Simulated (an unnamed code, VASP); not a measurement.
AlTl2AuC6N6 in VASP and in the unnamed code

```
CELL_PARAMETERS angstrom
0.00170 5.83796 5.82606
4.88385 -0.50021 6.33402
4.88715 6.33445 -0.50848
ATOMIC_POSITIONS crystal
Al 0.49995 0.54509 0.45495
Tl 0.21728 0.11517 0.44984
Tl 0.78274 0.55007 0.88478
C 0.81534 0.17561 0.19406
C 0.21145 0.75718 0.24268
C 0.21515 0.32949 0.67019
C 0.18478 0.80592 0.82442
C 0.78481 0.32997 0.67030
C 0.78855 0.75740 0.24282
Au 0.00010 0.88110 0.11886
N 0.70388 0.33341 0.25908
N 0.32786 0.68729 0.31260
N 0.32902 0.40171 0.59807
N 0.29611 0.74096 0.66660
N 0.67099 0.40203 0.59811
N 0.67199 0.68759 0.31264
```

Change from the starting cell: cell x1, atoms moved at random (sigma 0.05 Å) and cell strained at random (1.5 %), then relaxed without symmetry.

Alike in both runs: functional PBE; k mesh 2 × 2 × 2; occupations gaussian, width 0.1 eV; no spin polarisation.

The unnamed code relaxed the structure, and its values are those at the end. VASP's run is a single point on that final structure, the one shown.

```csv
,VASP,unnamed code
version,VASP 6.6.1,unnamed code
potentials or method,"VASP PAW PBE potentials, release 64 (Al, Tl_d, C, Au_sv_GW, N)","scalar-relativistic, plane waves, PAW"
plane-wave cutoff (eV),700,420
valence electrons in the cell,102,102
```

|  | VASP | unnamed code | unnamed code less VASP |
| --- | --- | --- | --- |
| gap on the k mesh at the Fermi level (eV) | 2.98 | 2.98 | -0.001 |
| least direct gap on the mesh (eV) | 3.04 | 3.03 | -0.002 |
| pressure (GPa) | 0.2 | 0.0 | -0.19 |
| rms of the force components (eV/Å) | 0.175 | 0.002 | -0.1736 |

One of these differences is far larger than is usual between the two programs; its cause wasn't traced.

The k mesh is coarse, so the values compare programs but aren't converged. Spin-orbit coupling is off throughout. Noted on VASP's run: the standard files for N, O and F lose accuracy on very short bonds.

Time and hardware:

- unnamed code: 134 s of wall time on 1 thread of an AMD EPYC 9R45 (Zen 5), started by `dft run input.yaml --threads 1 --pin off --max-ram 2560MiB --backend cpu --events-out ev --progress --plain --runs-dir out`.

Each time is that of a single run on a shared host, so it is rough. The unnamed code's time covers its whole relaxation, of 31 steps. The unnamed code was a development build.
